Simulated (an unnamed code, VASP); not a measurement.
## TiAl: VASP beside the unnamed code

```
Ti Al
1.0
     3.17906    0.00000    0.00000
     0.00000    3.17906    0.00000
     0.00000    0.00000    3.17906
Ti Al
1 1
Direct
  0.00000 0.00000 0.00000
  0.50000 0.50000 0.50000
```

Alike in both runs: task relaxation of cell and atoms; functional LDA; k mesh 14 × 14 × 14; occupations gaussian, width 0.1 eV; no spin polarisation.

|  | VASP | unnamed code |
| --- | --- | --- |
| version | VASP 6.6.1 | unnamed code |
| potentials or method | VASP PAW LDA potentials, release 64 (Ti_sv, Al), cutoff 600 eV | scalar-relativistic, plane waves, PAW |
| valence electrons in the cell | 15 | 15 |

The unnamed code gave:

| Property | Result |
| --- | --- |
| gap on the k mesh at the Fermi level, each at its own relaxed structure (eV) | none |
| relaxed volume (Å³/atom) | 15.25 |
| relaxed cell length with the largest relative difference (Å) | 3.124 |

**Question.** What did VASP give for the same quantities?

**Answer.** gap on the k mesh at the Fermi level, each at its own relaxed structure (eV): none; relaxed volume (Å³/atom): 15.27; relaxed cell length with the largest relative difference (Å): 3.126.

LDA's correlation is that of Perdew and Zunger in VASP and of Perdew and Wang (1992) in the unnamed code. A gap of «none» marks a metal or a gap that the smearing closes.

How long it took:

|  | VASP | unnamed code |
| --- | --- | --- |
| wall time | not given | 6 s |
| run on | 1 core | 2 threads |
| processor | Intel Xeon 6975P-C | Arm Neoverse V2 |
| launch command | `mpirun -np 1 vasp_std > vasp.out` | `dft run input.yaml --threads 2 --pin off --max-ram 5120MiB --backend cpu --events-out ev --progress --plain --runs-dir out` |

Each run was timed once on a shared host, so it is rough. The unnamed code's time covers its whole relaxation, of 5 steps. The unnamed code was a development build. These times show the scale of the cost.
